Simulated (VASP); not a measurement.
MoH6, 7 atoms in the cell. It takes space group P4/mmm (No. 123, tetragonal). Conventional cell: a = 3.454 Å, b = 3.454 Å, c = 4.435 Å, α = 90.00°, β = 90.00°, γ = 90.00°. Within 2.3 Å of H (site symmetry mmm) lie 2 Mo at 1.73 Å and 2 H at 2.22 Å. Within 2.5 Å of H (site symmetry mmm) lie 10 H at 1.79 to 2.44 Å. H (site symmetry 4mm) has 1 H at 0.91 Å within 1.2 Å. Within 2.3 Å of Mo (site symmetry 4/mmm) lie 6 H at 1.73 to 1.76 Å.  This cell differs from its parent crystal: atoms taken out.

* Program: VASP 6.6.1
* Task: relaxation of cell and atoms
* Functional: PBE
* Potentials or basis: VASP PAW PBE potentials, release 64 (H, Mo_sv)
* Cutoff: 600 eV
* k mesh: 6 × 6 × 4
* Occupations: gaussian, width 0.1 eV
* Spin: no spin polarisation
* Dipole correction: no
* Further INCAR settings: ALGO = Normal; EDIFF = 1e-06; IBRION = 2; EDIFFG = -0.04; NSW = 90; ISIF = 3

Potentials or basis: VASP PAW PBE potentials, release 64 (H, Mo_sv).

Run with:

```bash
$ cat potpaw_PBE.64/H/POTCAR potpaw_PBE.64/Mo_sv/POTCAR > POTCAR
$ mpirun -np 1 vasp_std > vasp.out
```

Hardware: 1 thread of Intel(R) Xeon(R) Platinum 8488C (Sapphire Rapids) (shared host).

Estimate the wall time of this run.

It took 46 s on 1 thread of Intel(R) Xeon(R) Platinum 8488C (Sapphire Rapids), on a shared host, peak memory 0.19 GiB. Counts: scf iterations 42, k points 30, ion steps 5.
